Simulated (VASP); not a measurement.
# SnS2 in VASP: single point with PBE

Aim: the single point of SnS2 with PBE.

All numbers are computed with VASP 6.6.1; they aren't measurements. Logs are shortened: lines on timing, memory, paths and dates and some standing lists are left out, and cuts for length are marked.

## Step 1: The cell of the first run

The cell holds a slab with vacuum, 3 atoms: a = 3.713 Å, b = 3.713 Å, c = 24.320 Å, α = 90.00°, β = 90.00°, γ = 120.00°.

## Step 2: Single point, PBE

File INCAR:

```
  ALGO = Normal
  DIPOL = 0.5 0.5 0.373
  EDIFF = 1E-6
  ENCUT = 400
  GGA = PE
  GGA_COMPAT = False
  IDIPOL = 3
  ISIF = 2
  ISMEAR = 0
  LASPH = True
  LCHARG = True
  LDIPOL = True
  LELF = True
  LREAL = False
  LVACPOTAV = True
  LVHAR = True
  LWAVE = False
  NBANDS = 20
  NELM = 120
  NELMDL = -8
  PREC = Accurate
  SIGMA = 0.04
```

File KPOINTS:

```
k-points
0
Gamma
  12 12 1
```

File POSCAR:

```
SnS2
1.0
    3.7126624175      0.0000000000      0.0000000000
   -1.8563312088      3.2152599692      0.0000000000
    0.0000000000      0.0000000000     24.3200000000
S Sn
2 1
Direct
    0.3333333333      0.6666666667      0.3124823985
    0.6666666667      0.3333333333      0.4329822184
    0.0000000000      0.0000000000      0.3726954952
```

Potentials or basis: VASP PAW PBE potentials, release 64 (S, Sn_d).

Launch:

```bash
$ cat potpaw_PBE.64/S/POTCAR potpaw_PBE.64/Sn_d/POTCAR > POTCAR
$ mpirun -np 1 vasp_std > vasp.out
```

OUTCAR:

```text
EDIFF = 1E-6
   ENCUT = 400
   GGA = PE
   ISIF = 2
   ISMEAR = 0
   LASPH = True
   LREAL = False
   NELM = 120
   NELMDL = -8
   PREC = Accurate

 ion  position               nearest neighbor table
   1  0.333  0.667  0.312-   3 2.60   3 2.60   3 2.60
   2  0.667  0.333  0.433-   3 2.60   3 2.60   3 2.60
   3  0.000  0.000  0.373-   1 2.60   1 2.60   1 2.60   2 2.60   2 2.60   2 2.60

  LATTYP: Found a hexagonal cell.
 ALAT       =     3.7126624175
 C/A-ratio  =     6.5505551718

  Lattice vectors:

 A1 = (   3.7126624175,   0.0000000000,   0.0000000000)
 A2 = (  -1.8563312088,   3.2152599692,   0.0000000000)
 A3 = (   0.0000000000,   0.0000000000,  24.3200000000)

Analysis of symmetry for initial positions (statically):
=====================================================================
 Subroutine PRICEL returns:
 Original cell was already a primitive cell.

 Routine SETGRP: Setting up the symmetry group for a
 hexagonal supercell.

 Subroutine GETGRP returns: Found  6 space group operations
 (whereof  6 operations were pure point group operations)
 out of a pool of 24 trial point group operations.

The static configuration has the point symmetry C_3v.

Analysis of symmetry for dynamics (positions and initial velocities):
=====================================================================
 Subroutine PRICEL returns:
 Original cell was already a primitive cell.

 Routine SETGRP: Setting up the symmetry group for a
 hexagonal supercell.

 Subroutine GETGRP returns: Found  6 space group operations
 (whereof  6 operations were pure point group operations)
 out of a pool of 24 trial point group operations.

The dynamic configuration has the point symmetry C_3v.

 Subroutine INISYM returns: Found  6 space group operations
 (whereof  6 operations are pure point group operations),
 and found     1 'primitive' translations

----------------------------------------------------------------------------------------

                                     Primitive cell

  volume of cell :     290.3121

  direct lattice vectors                    reciprocal lattice vectors
     3.712662417  0.000000000  0.000000000     0.269348486  0.155508421  0.000000000
    -1.856331209  3.215259969  0.000000000     0.000000000  0.311016841  0.000000000
     0.000000000  0.000000000 24.320000000     0.000000000  0.000000000  0.041118421

  length of vectors
     3.712662417  3.712662417 24.320000000     0.311016841  0.311016841  0.041118421

  position of ions in fractional coordinates (direct lattice)
     0.333333333  0.666666667  0.312482399
     0.666666667  0.333333333  0.432982218
     0.000000000  0.000000000  0.372695495

  ion indices of the primitive-cell ions
   primitive index   ion index
                 1           1
                 2           2
                 3           3

----------------------------------------------------------------------------------------

 KPOINTS: k-points

Automatic generation of k-mesh.
 Grid dimensions read from file:
 generate k-points for:   12   12    1

 Generating k-lattice:

  Cartesian coordinates                     Fractional coordinates (reciprocal lattice)
     0.022445707  0.012959035  0.000000000     0.083333333  0.000000000  0.000000000
     0.000000000  0.025918070  0.000000000     0.000000000  0.083333333  0.000000000
     0.000000000  0.000000000  0.041118421     0.000000000  0.000000000  1.000000000

  Length of vectors
     0.025918070  0.025918070  0.041118421

  Shift w.r.t. Gamma in fractional coordinates (k-lattice)
     0.000000000  0.000000000  0.000000000

 Subroutine IBZKPT returns following result:
 ===========================================

 Found     19 irreducible k-points:

 Following reciprocal coordinates:
            Coordinates               Weight
  0.000000  0.000000  0.000000      1.000000
  0.083333 -0.000000  0.000000      6.000000
  0.166667  0.000000  0.000000      6.000000
  0.250000 -0.000000  0.000000      6.000000
  0.333333  0.000000  0.000000      6.000000
  0.416667 -0.000000  0.000000      6.000000
[... 11 lines left out ...]
  0.333333  0.250000  0.000000     12.000000
  0.333333  0.333333  0.000000      2.000000
   k-points           NKPTS =     19   k-points in BZ     NKDIM =     19   number of bands    NBANDS=     20
   number of dos      NEDOS =    301   number of ions     NIONS =      3
   total plane-waves  NPLWV =  92160
   dimension x,y,z NGX =    24 NGY =   24 NGZ =  160
   dimension x,y,z NGXF=    48 NGYF=   48 NGZF=  320
   ions per type =               2   1
   NGX,Y,Z   is equivalent  to a cutoff of  10.75, 10.75, 10.94 a.u.
   NGXF,Y,Z  is equivalent  to a cutoff of  21.49, 21.49, 21.87 a.u.
 SYSTEM =  unknown system
   PREC   = accura    normal or accurate (medium, high low for compatibility)
   ISTART =      0    job   : 0-new  1-cont  2-samecut
   ICHARG =      2    charge: 1-file 2-atom 10-const
   ISPIN  =      1    spin polarized calculation?
   LNONCOLLINEAR =      F non collinear calculations
   LSORBIT =      F    spin-orbit coupling
   LASPH  =      T    aspherical Exc in radial PAW
   ENCUT  =  400.0 eV  29.40 Ry    5.42 a.u.   6.05  6.05 39.66*2*pi/ulx,y,z
   NELM   =    120;   NELMIN=  2; NELMDL= -8     # of ELM steps
   EDIFF  = 0.1E-05   stopping-criterion for ELM
   LREAL  =      F    real-space projection
   EDIFFG = 0.1E-04   stopping-criterion for IOM
   NSW    =      0    number of steps for IOM
   IBRION =     -1    ionic relax: 0-MD 1-quasi-New 2-CG
   NFREE  =      0    steps in history (QN), initial steepest desc. (CG)
   ISIF   =      2    stress and relaxation
   ISYM   =      2    0-nonsym 1-usesym 2-fastsym
   POTIM  = 0.5000    time-step for ionic-motion
   TEBEG  =    0.0;   TEEND  =   0.0 temperature during run
   PSTRESS=    0.0 pullay stress
   NELECT =      26.0000    total number of electrons
   NUPDOWN=      -1.0000    fix difference up-down
   EMIN   =  10.00;   EMAX   =-10.00  energy-range for DOS
   EFERMI =   0.00;   METHOD = LEGACY
   ISMEAR =     0;   SIGMA  =   0.04  broadening in eV -4-tet -1-fermi 0-gaus
   EFERMI_NEDOS =   21; number of points for ismear=-14 and -15
   IALGO  =     38    algorithm
   IMIX   =      4    mixing-type and parameters
     AMIX     =   0.40;   BMIX     =  1.00
     AMIX_MAG =   1.60;   BMIX_MAG =  1.00
  volume/ion in A,a.u.               =      96.77       653.04
  Fermi-wavevector in a.u.,A,eV,Ry     =   0.732449  1.384128  7.299281  0.536482
  Thomas-Fermi vector in A             =   1.824915
   LORBIT       =      0    0 simple, 1 ext, 2 COOP (PROOUT), +10 PAW based schemes
   GGA     = PE    functional components
   LHFCALC =     F    Hartree Fock is set to
   AEXX    =    0.0000 exact exchange contribution
   IVDW    =     0    specifies the selected vdW correction
   LEPSILON=     F    determine dielectric tensor
   LRPA    =     F    only Hartree local field effects (RPA)
 non-spin polarized calculation
 Gauss-broadening in eV      SIGMA  =   0.04
  energy-cutoff  :      400.00
  volume of cell :      290.31
 maximum number of plane-waves:      5358
   NGX = 13   NGY = 13   NGZ = 79

 dipolmoment           0.000000      0.000000     -0.000001 electrons x Angstroem

 number of electron      26.0000016 magnetization

 dipolmoment           0.000000      0.000000      0.000327 electrons x Angstroem

 Free energy of the ion-electron system (eV)
  ---------------------------------------------------
  ext. energy  EPLUGINS =         0.00000000
  ---------------------------------------------------
  free energy    TOTEN  =       -13.21205535 eV

  energy without entropy =      -13.21205535  energy(sigma->0) =      -13.21205535

 E-fermi :  -3.9667     XC(G=0):  -2.7026

 val. band max:       -4.2000990078   @ k =   0.1667   0.0000   0.0000
 cond. band min:      -2.5935453151   @ k =   0.5000  -0.0000   0.0000
 fundamental gap:      1.6065536927
 Fermi energy:        -3.9666773698

 k-point     1 :       0.0000    0.0000    0.0000
  band No.  band energies     occupation
      1     -24.9084      2.00000
      2     -24.9084      2.00000
      3     -24.8766      2.00000
      4     -24.8519      2.00000
      5     -24.8519      2.00000
      6     -17.4186      2.00000
[... 12 lines left out ...]
     19       2.2719      0.00000
     20       2.8492      0.00000

 k-point     2 :       0.0833   -0.0000    0.0000
  band No.  band energies     occupation
      1     -24.9121      2.00000
      2     -24.9050      2.00000
      3     -24.8739      2.00000
      4     -24.8542      2.00000
      5     -24.8516      2.00000
      6     -17.3456      2.00000
[... 12 lines left out ...]
     19       2.4266      0.00000
     20       2.9689      0.00000

 k-point     3 :       0.1667    0.0000    0.0000
  band No.  band energies     occupation
      1     -24.9235      2.00000
      2     -24.8967      2.00000
      3     -24.8676      2.00000
      4     -24.8580      2.00000
      5     -24.8494      2.00000
      6     -17.1307      2.00000
[... 12 lines left out ...]
     19       2.8235      0.00000
     20       3.2992      0.00000

 k-point     4 :       0.2500   -0.0000    0.0000
  band No.  band energies     occupation
      1     -24.9405      2.00000
      2     -24.8887      2.00000
      3     -24.8702      2.00000
      4     -24.8508      2.00000
      5     -24.8432      2.00000
      6     -16.7889      2.00000
[... 314 lines left out ...]
 k-point    18 :       0.3333    0.2500    0.0000
  band No.  band energies     occupation
      1     -24.9460      2.00000
      2     -24.9127      2.00000
      3     -24.8606      2.00000
      4     -24.8411      2.00000
      5     -24.8292      2.00000
      6     -15.4362      2.00000
[... 12 lines left out ...]
     19       4.8650      0.00000
     20       5.1975      0.00000

 k-point    19 :       0.3333    0.3333    0.0000
  band No.  band energies     occupation
      1     -24.9299      2.00000
      2     -24.9297      2.00000
      3     -24.8484      2.00000
      4     -24.8484      2.00000
      5     -24.8333      2.00000
      6     -15.2013      2.00000
[... 12 lines left out ...]
     19       4.9765      0.00000
     20       4.9826      0.00000

------------------------ aborting loop because EDIFF is reached ----------------------------------------

  FORCE on cell =-STRESS in cart. coord.  units (eV):
  Direction    XX          YY          ZZ          XY          YZ          ZX
  --------------------------------------------------------------------------------------
  -------------------------------------------------------------------------------------
  Total       -0.1268068     -0.1268068      0.2384162      0.0000000      0.0000000      0.0000000
  in kB       -0.6998228     -0.6998228      1.3157735      0.0000000      0.0000000      0.0000000
  external PRESSURE =      -0.0279574 kB  Pullay stress =       0.0000000 kB

 VOLUME and BASIS-vectors are now :
 -----------------------------------------------------------------------------
  energy-cutoff  :      400.00
  volume of cell :      290.31
      direct lattice vectors                 reciprocal lattice vectors
     3.712662417  0.000000000  0.000000000     0.269348486  0.155508421  0.000000000
    -1.856331209  3.215259969  0.000000000     0.000000000  0.311016841  0.000000000
     0.000000000  0.000000000 24.320000000     0.000000000  0.000000000  0.041118421

 POSITION                                       TOTAL-FORCE (eV/Angst)
 -----------------------------------------------------------------------------------
     -0.00000      2.14351      7.59957         0.000000      0.000000     -0.098437
      1.85633      1.07175     10.53013        -0.000000      0.000000      0.082532
      0.00000      0.00000      9.06395         0.000000      0.000000      0.015905
 -----------------------------------------------------------------------------------
    total drift:                                0.000000      0.000000     -0.000342

  FREE ENERGIE OF THE ION-ELECTRON SYSTEM (eV)
  ---------------------------------------------------
  free  energy   TOTEN  =       -13.2120553474 eV

  energy  without entropy=      -13.2120553474  energy(sigma->0) =      -13.21205535

 vacuum level on the upper side and lower side of the slab         2.651         2.646
```

It took 48 s on 1 thread of Intel Xeon 8481C, shared host; peak memory 0.32 GiB.

Results:

- Free energy: -13.2121 eV
- Largest force: 0.098 eV/Å
- Band gap on the k mesh: 1.61 eV (least direct gap 1.82 eV)

Forces in eV/Å, atoms in the order of the input:
```
S    0.000  0.000 -0.098
S    0.000  0.000  0.083
Sn   0.000  0.000  0.016
```

Caveat: spin-orbit coupling is left out, which moves the levels of the heavy elements.
